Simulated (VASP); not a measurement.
Crystal: CoO.

```
CELL_PARAMETERS angstrom
-1.50800 1.50800 2.10725
1.50800 -1.50800 2.10725
1.50800 1.50800 -2.10725
ATOMIC_POSITIONS crystal
Co 0.00000 0.00000 0.00000
O 0.50000 0.50000 0.00000
```

Base run:

```yaml
Program: VASP 6.6.1
Functional: PBE
Potentials_or_basis: VASP PAW PBE potentials, release 64 (Co_sv, O)
Cutoff: 700 eV
k_mesh: 12 × 12 × 12
Occupations: fermi-dirac, width 0.05 eV
Spin: collinear spin, ferromagnetic start
Starting_moments: "[1.71, 0.0] μB"
```

Its results: pressure -1.0 GPa; net moment 2.91 μB per cell; site moments Co +2.51; O +0.29 μB.

Question: The run is repeated on the same cell with these changes: functional from PBE to PBEsol. What comes out?

Answer: Pressure -10.1 GPa; net moment 2.94 μB per cell; site moments Co +2.52; O +0.31 μB.

PBEsol binds more tightly than PBE, so the same cell stands under less pressure.

Caveats: a cell with one magnetic atom can't hold antiferromagnetic order, which such compounds often take; the cell stands under tension (at least some runs); the PAW data sets were made with another functional, which shifts forces and pressure a little (at least some runs).

Wall time of the runs with 2 atoms in the input: PBEsol single point, 4.8 min on one MPI rank of AMD EPYC 7R13 (Zen 3); PBE single point, 15 min on one MPI rank of AMD EPYC 7571. Launch command: `mpirun -np 1 vasp_std > vasp.out`. The times give a sense of scale, and aren't a controlled comparison. The hosts were shared, so the times are rough.
